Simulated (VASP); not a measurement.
# Fe (Im-3m) in VASP: notebook

Runs on Fe. Level: PBE. Tasks: single point.

All numbers are computed with VASP 6.6.1; they aren't measurements. Logs are shortened: lines on timing, memory, paths and dates and some standing lists are left out, and cuts for length are marked.

### Step 1. The cell of the first run

It takes space group Im-3m (No. 229, cubic). Conventional cell: a = 2.882 Å, b = 2.882 Å, c = 2.882 Å, α = 90.00°, β = 90.00°, γ = 90.00°. Within 3.3 Å of Fe (site symmetry m-3m) lie 14 Fe at 2.50 to 2.88 Å.

### Step 2. Single point, PBE, collinear spin, ferromagnetic start

File INCAR:

```
PREC = Accurate
ENCUT = 600
EDIFF = 1E-6
ISMEAR = -1
SIGMA = 0.05
LREAL = F
LASPH = T
NELM = 200
ALGO = Normal
ISIF = 2
LWAVE = F
LCHARG = F
ISPIN = 2
MAGMOM = 4 4
LORBIT = 11
LMAXMIX = 4
GGA = PE
NBANDS = 19
GGA_COMPAT = F
```

File KPOINTS:

```
regular mesh
0
Gamma
  7 14 14
```

File POSCAR:

```
Fe
1.0
   -2.8820000000      2.8820000000      2.8820000000
    1.4410000000     -1.4410000000      1.4410000000
    1.4410000000      1.4410000000     -1.4410000000
Fe
2
Direct
    0.0000000000      0.0000000000      0.0000000000
    0.5000000000      0.0000000000      0.0000000000
```

Potentials or basis: VASP PAW PBE potentials, release 64 (Fe).

The run is started by

```console
$ cat potpaw_PBE.64/Fe/POTCAR > POTCAR
$ mpirun -np 1 vasp_std > vasp.out
```

OUTCAR:

```text
PREC = Accurate
   ENCUT = 600
   EDIFF = 1E-6
   ISMEAR = -1
   LREAL = F
   LASPH = T
   NELM = 200
   ISIF = 2
   ISPIN = 2
   LORBIT = 11
   GGA = PE

 ion  position               nearest neighbor table
   1  0.000  0.000  0.000-   2 2.50   2 2.50   2 2.50   2 2.50   2 2.88   2 2.88   2 2.88   2 2.88

   2  0.500  0.000  0.000-   1 2.50   1 2.50   1 2.50   1 2.50   1 2.88   1 2.88   1 2.88   1 2.88

  LATTYP: Found a base centered orthorhombic cell.
 ALAT       =     2.8820000000
 B/A-ratio  =     1.4142135624
 C/A-ratio  =     1.4142135624

  Lattice vectors:

 A1 = (   1.4410000000,  -1.4410000000,   1.4410000000)
 A2 = (   1.4410000000,   1.4410000000,  -1.4410000000)
 A3 = (   0.0000000000,   2.8820000000,   2.8820000000)

Analysis of symmetry for initial positions (statically):
=====================================================================
 Subroutine PRICEL returns following result:

  LATTYP: Found a body centered cubic cell.
 ALAT       =     2.8820000000
[... 12 lines left out ...]
 Subroutine GETGRP returns: Found  8 space group operations
 (whereof  8 operations were pure point group operations)
 out of a pool of  8 trial point group operations.

The static configuration has the point symmetry D_2h.

Analysis of symmetry for dynamics (positions and initial velocities):
=====================================================================
 Subroutine PRICEL returns following result:

  LATTYP: Found a body centered cubic cell.
 ALAT       =     2.8820000000
[... 12 lines left out ...]
 Subroutine GETGRP returns: Found  8 space group operations
 (whereof  8 operations were pure point group operations)
 out of a pool of  8 trial point group operations.

The dynamic configuration has the point symmetry D_2h.

Analysis of structural, dynamic, and magnetic symmetry:
=====================================================================
 Subroutine PRICEL returns following result:

  LATTYP: Found a body centered cubic cell.
 ALAT       =     2.8820000000
[... 12 lines left out ...]
 Subroutine GETGRP returns: Found  8 space group operations
 (whereof  8 operations were pure point group operations)
 out of a pool of  8 trial point group operations.

The overall configuration has the point symmetry D_2h.

 Subroutine INISYM returns: Found  8 space group operations
 (whereof  8 operations are pure point group operations),
 and found     2 'primitive' translations

----------------------------------------------------------------------------------------

                                     Primitive cell

  volume of cell :      11.9688

[... 102 lines left out ...]
   EFERMI_NEDOS =   21; number of points for ismear=-14 and -15
   IALGO  =     38    algorithm
   IMIX   =      4    mixing-type and parameters
     AMIX     =   0.40;   BMIX     =  1.00
     AMIX_MAG =   1.60;   BMIX_MAG =  1.00
  volume/ion in A,a.u.               =      11.97        80.77
  Fermi-wavevector in a.u.,A,eV,Ry     =   1.431377  2.704911 27.876181  2.048842
  Thomas-Fermi vector in A             =   2.551121
   LORBIT       =     11    0 simple, 1 ext, 2 COOP (PROOUT), +10 PAW based schemes
   GGA     = PE    functional components
   LHFCALC =     F    Hartree Fock is set to
   AEXX    =    0.0000 exact exchange contribution
   IVDW    =     0    specifies the selected vdW correction
   LEPSILON=     F    determine dielectric tensor
   LRPA    =     F    only Hartree local field effects (RPA)
 spin polarized calculation
  energy-cutoff  :      600.00
  volume of cell :       23.94
 maximum number of plane-waves:       818
   NGX = 19   NGY =  9   NGZ =  9

 number of electron      15.9999990 magnetization       4.5394610

 Free energy of the ion-electron system (eV)
  ---------------------------------------------------
  ext. energy  EPLUGINS =         0.00000000
  ---------------------------------------------------
  free energy    TOTEN  =       -16.45789342 eV

  energy without entropy =      -16.44139971  energy(sigma->0) =      -16.44964657

 E-fermi :   5.2542     XC(G=0): -12.8222

 val. band max:        5.2515850695   @ k =  -0.4286  -0.2857   0.2143
 cond. band min:       5.2572226241   @ k =  -0.4286  -0.4286   0.3571
 fundamental gap:      0.0056375546
 Fermi energy:         5.2541629787

 spin component 1

 k-point     1 :       0.0000    0.0000    0.0000
  band No.  band energies     occupation
      1      -2.8306      1.00000
      2       0.6466      1.00000
      3       2.0921      1.00000
      4       3.0875      1.00000
      5       3.0876      1.00000
      6       3.0876      1.00000
[... 517 lines left out ...]
     18      26.0736      0.00000
     19      30.1692      0.00000

 [... further k-points ...]

 spin component 2

 k-point     1 :       0.0000    0.0000    0.0000
  band No.  band energies     occupation
      1      -2.6662      1.00000
      2       1.9699      1.00000
      3       3.8815      1.00000
      4       5.0798      0.97035
      5       5.0799      0.97027
      6       5.0799      0.97027
[... 517 lines left out ...]
     18      26.6308      0.00000
     19      30.2987      0.00000

 [... further k-points ...]
[... 5 lines left out ...]
  --------------------------------------------------------------------------------------
  -------------------------------------------------------------------------------------
  Total       -1.3606207     -1.3608929     -1.3608929      0.0000000      0.0000002      0.0000000
  in kB      -91.0679876    -91.0862037    -91.0862037      0.0000000      0.0000165      0.0000000
  external PRESSURE =     -91.0801317 kB  Pullay stress =       0.0000000 kB

 VOLUME and BASIS-vectors are now :
 -----------------------------------------------------------------------------
  energy-cutoff  :      600.00
  volume of cell :       23.94
      direct lattice vectors                 reciprocal lattice vectors
    -2.882000000  2.882000000  2.882000000     0.000000000  0.173490632  0.173490632
     1.441000000 -1.441000000  1.441000000     0.346981263  0.000000000  0.346981263
     1.441000000  1.441000000 -1.441000000     0.346981263  0.346981263  0.000000000

 POSITION                                       TOTAL-FORCE (eV/Angst)
 -----------------------------------------------------------------------------------
      0.00000      0.00000      0.00000        -0.000000     -0.000000     -0.000000
     -1.44100      1.44100      1.44100         0.000000      0.000000      0.000000
 -----------------------------------------------------------------------------------
    total drift:                               -0.000000     -0.000000      0.000000

  FREE ENERGIE OF THE ION-ELECTRON SYSTEM (eV)
  ---------------------------------------------------
  free  energy   TOTEN  =       -16.4578934218 eV

  energy  without entropy=      -16.4413997146  energy(sigma->0) =      -16.44964657

 total charge

# of ion       s       p       d       tot
------------------------------------------
    1        0.466   0.494   6.206   7.166
    2        0.466   0.494   6.206   7.166
--------------------------------------------------
tot          0.931   0.988  12.412  14.332

 magnetization (x)

# of ion       s       p       d       tot
------------------------------------------
    1       -0.014  -0.051   2.340   2.275
    2       -0.014  -0.051   2.340   2.275
--------------------------------------------------
tot         -0.027  -0.102   4.679   4.550
```

Wall time 5.5 min (1 thread of Oxide Virtual Turin-like, shared host); peak memory 0.26 GiB.

What came out:

* Free energy: -16.4579 eV
* Pressure: -9.1 GPa
* Net moment: 4.54 μB per cell
* Site moments: Fe +2.27 μB
* Valence electrons inside the program's atomic spheres: Fe 7.17

Caveat: the cell stands under tension.

### Step 3. Single point, PBE, collinear spin, antiferromagnetic start

File INCAR:

```
SYSTEM = Fe
ALGO     = Normal         ! electronic algorithm
EDIFF    = 1E-6           ! SCF threshold, eV
ENCUT    = 600            ! plane-wave cutoff, eV
GGA      = PE             ! functional
GGA_COMPAT= .False.      
ISIF     = 2              ! what is computed and relaxed
ISMEAR   = -1             ! smearing method
ISPIN    = 2              ! spin polarisation
LASPH    = .True.         ! aspherical terms in the spheres
LCHARG   = .True.         ! write CHGCAR
LELF     = .True.         ! ELF
LMAXMIX  = 4              ! l up to which the mixer works
LORBIT   = 11             ! projections on sites
LREAL    = .False.        ! projectors in reciprocal space
LVHAR    = .True.       
LWAVE    = .False.        ! write WAVECAR
MAGMOM   = 4 -4           ! initial moments
NBANDS   = 19             ! bands
NELM     = 200            ! most SCF steps
PREC     = Accurate       ! precision mode
SIGMA    = 0.05           ! smearing width, eV
```

File KPOINTS:

```
k-points
0
Gamma
  7 14 14
  0 0 0
```

POSCAR is that of step 2.

Potentials or basis: VASP PAW PBE potentials, release 64 (Fe).

The run is started by

```console
$ cat potpaw_PBE.64/Fe/POTCAR > POTCAR
$ mpirun -np 1 vasp_std > vasp.out
```

OUTCAR:

```text
SYSTEM = Fe
   EDIFF = 1E-6
   ENCUT = 600
   GGA = PE
   ISIF = 2
   ISMEAR = -1
   ISPIN = 2
   LASPH = .True.
   LORBIT = 11
   LREAL = .False.
   NELM = 200
   PREC = Accurate

 ion  position               nearest neighbor table
   1  0.000  0.000  0.000-   2 2.50   2 2.50   2 2.50   2 2.50   2 2.88   2 2.88   2 2.88   2 2.88

   2  0.500  0.000  0.000-   1 2.50   1 2.50   1 2.50   1 2.50   1 2.88   1 2.88   1 2.88   1 2.88

  LATTYP: Found a base centered orthorhombic cell.
 ALAT       =     2.8820000000
 B/A-ratio  =     1.4142135624
 C/A-ratio  =     1.4142135624

  Lattice vectors:

 A1 = (   1.4410000000,  -1.4410000000,   1.4410000000)
 A2 = (   1.4410000000,   1.4410000000,  -1.4410000000)
 A3 = (   0.0000000000,   2.8820000000,   2.8820000000)

Analysis of symmetry for initial positions (statically):
=====================================================================
 Subroutine PRICEL returns following result:

  LATTYP: Found a body centered cubic cell.
 ALAT       =     2.8820000000
[... 12 lines left out ...]
 Subroutine GETGRP returns: Found  8 space group operations
 (whereof  8 operations were pure point group operations)
 out of a pool of  8 trial point group operations.

The static configuration has the point symmetry D_2h.

Analysis of symmetry for dynamics (positions and initial velocities):
=====================================================================
 Subroutine PRICEL returns following result:

  LATTYP: Found a body centered cubic cell.
 ALAT       =     2.8820000000
[... 12 lines left out ...]
 Subroutine GETGRP returns: Found  8 space group operations
 (whereof  8 operations were pure point group operations)
 out of a pool of  8 trial point group operations.

The dynamic configuration has the point symmetry D_2h.

Analysis of structural, dynamic, and magnetic symmetry:
=====================================================================
 Subroutine PRICEL returns following result:

  LATTYP: Found a body centered cubic cell.
 ALAT       =     2.8820000000
[... 12 lines left out ...]
 Subroutine GETGRP returns: Found  8 space group operations
 (whereof  8 operations were pure point group operations)
 out of a pool of  8 trial point group operations.

The overall configuration has the point symmetry D_2h.

 Subroutine INISYM returns: Found  8 space group operations
[... 138 lines left out ...]
  ext. energy  EPLUGINS =         0.00000000
  ---------------------------------------------------
  free energy    TOTEN  =       -16.01515373 eV

  energy without entropy =      -15.98748149  energy(sigma->0) =      -16.00131761

 E-fermi :   5.6020     XC(G=0): -12.8356

 val. band max:        5.6011515133   @ k =   0.2857   0.3571   0.2857
 cond. band min:       5.6044253574   @ k =  -0.4286   0.5000   0.4286
 fundamental gap:      0.0032738441
 Fermi energy:         5.6020155736

 spin component 1

 k-point     1 :       0.0000    0.0000    0.0000
  band No.  band energies     occupation
      1      -2.7531      1.00000
      2       1.0848      1.00000
      3       2.5705      1.00000
      4       3.5949      1.00000
      5       3.7571      1.00000
      6       4.1855      1.00000
[... 517 lines left out ...]
     18      26.3396      0.00000
     19      30.1981      0.00000

 [... further k-points ...]

 spin component 2

 k-point     1 :       0.0000    0.0000    0.0000
  band No.  band energies     occupation
      1      -2.7531      1.00000
      2       1.0848      1.00000
      3       2.5705      1.00000
      4       3.5949      1.00000
      5       3.7571      1.00000
      6       4.1855      1.00000
[... 517 lines left out ...]
     18      26.3396      0.00000
     19      30.1981      0.00000

 [... further k-points ...]
[... 5 lines left out ...]
  --------------------------------------------------------------------------------------
  -------------------------------------------------------------------------------------
  Total       -0.7775203     -1.8163713     -1.8163713      0.0000000      0.9091002      0.0000000
  in kB      -52.0403748   -121.5719191   -121.5719191      0.0000000     60.8471737      0.0000000
  external PRESSURE =     -98.3947376 kB  Pullay stress =       0.0000000 kB

 VOLUME and BASIS-vectors are now :
 -----------------------------------------------------------------------------
  energy-cutoff  :      600.00
  volume of cell :       23.94
      direct lattice vectors                 reciprocal lattice vectors
    -2.882000000  2.882000000  2.882000000     0.000000000  0.173490632  0.173490632
     1.441000000 -1.441000000  1.441000000     0.346981263  0.000000000  0.346981263
     1.441000000  1.441000000 -1.441000000     0.346981263  0.346981263  0.000000000

 POSITION                                       TOTAL-FORCE (eV/Angst)
 -----------------------------------------------------------------------------------
      0.00000      0.00000      0.00000         0.000000      0.000000      0.000000
     -1.44100      1.44100      1.44100        -0.000000     -0.000000     -0.000000
 -----------------------------------------------------------------------------------
    total drift:                               -0.000000     -0.000000      0.000000

  FREE ENERGIE OF THE ION-ELECTRON SYSTEM (eV)
  ---------------------------------------------------
  free  energy   TOTEN  =       -16.0151537319 eV

  energy  without entropy=      -15.9874814857  energy(sigma->0) =      -16.00131761

 total charge

# of ion       s       p       d       tot
------------------------------------------
    1        0.471   0.513   6.175   7.159
    2        0.471   0.513   6.175   7.159
--------------------------------------------------
tot          0.943   1.026  12.350  14.319

 magnetization (x)

# of ion       s       p       d       tot
------------------------------------------
    1        0.015   0.029   2.085   2.128
    2       -0.015  -0.029  -2.085  -2.128
--------------------------------------------------
tot          0.000   0.000   0.000   0.000
```

OSZICAR:

```text
N       E                     dE             d eps       ncg     rms          rms(c)
DAV:   1     0.851664504554E+02    0.85166E+02   -0.77142E+03 18288   0.120E+03
DAV:   2    -0.142260358993E+02   -0.99392E+02   -0.87239E+02 17436   0.214E+02
DAV:   3    -0.181711662359E+02   -0.39451E+01   -0.36915E+01 19072   0.552E+01
DAV:   4    -0.182056261925E+02   -0.34460E-01   -0.34434E-01 19214   0.478E+00
DAV:   5    -0.182060116335E+02   -0.38544E-03   -0.38543E-03 19276   0.478E-01    0.167E+01
DAV:   6    -0.161583404900E+02    0.20477E+01   -0.67439E+00 19067   0.556E+01    0.832E+00
DAV:   7    -0.160432646271E+02    0.11508E+00   -0.80629E-01 21258   0.155E+01    0.456E+00
DAV:   8    -0.160292684405E+02    0.13996E-01   -0.15551E-02 19012   0.127E+00    0.139E+00
DAV:   9    -0.160162438478E+02    0.13025E-01   -0.59187E-03 26009   0.144E+00    0.353E-01
DAV:  10    -0.160151223945E+02    0.11215E-02   -0.14745E-03 20283   0.487E-01    0.149E-01
DAV:  11    -0.160151328367E+02   -0.10442E-04   -0.78488E-05 20404   0.104E-01    0.770E-02
DAV:  12    -0.160151543446E+02   -0.21508E-04   -0.31030E-05 25595   0.935E-02    0.392E-02
DAV:  13    -0.160151537319E+02    0.61270E-06   -0.86554E-06 25703   0.491E-02
   1 F= -.16015154E+02 E0= -.16001318E+02  d E =-.276722E-01  mag=    -0.0000
```

stdout:

```text
POSCAR found type information on POSCAR Fe
 POSCAR found :  1 types and       2 ions
 scaLAPACK will be used
 LDA part: xc-table for (Slater+PW92), standard interpolation
 POSCAR, INCAR and KPOINTS ok, starting setup
 FFT: planning ... GRIDC
 FFT: planning ... GRID_SOFT
 FFT: planning ... GRID
 WAVECAR not read
 entering main loop
```

It took 5 min on 1 thread of Oxide Virtual Turin-like, shared host; peak memory 0.26 GiB.

Results:

```
Free energy                                           : -16.0152 eV
Pressure                                              : -9.8 GPa
Band gap on the k mesh                                : zero (filled and empty bands overlap)
Net moment                                            : 0.00 μB per cell
Site moments                                          : Fe +2.13, -2.13 μB
Valence electrons inside the program's atomic spheres : Fe 7.16
```

Caveat: the stress differs along the axes, from -12 to -5 GPa; the antiferromagnetic order is the one typed at the start, and another may lie lower.

[end of part 1 of 2]
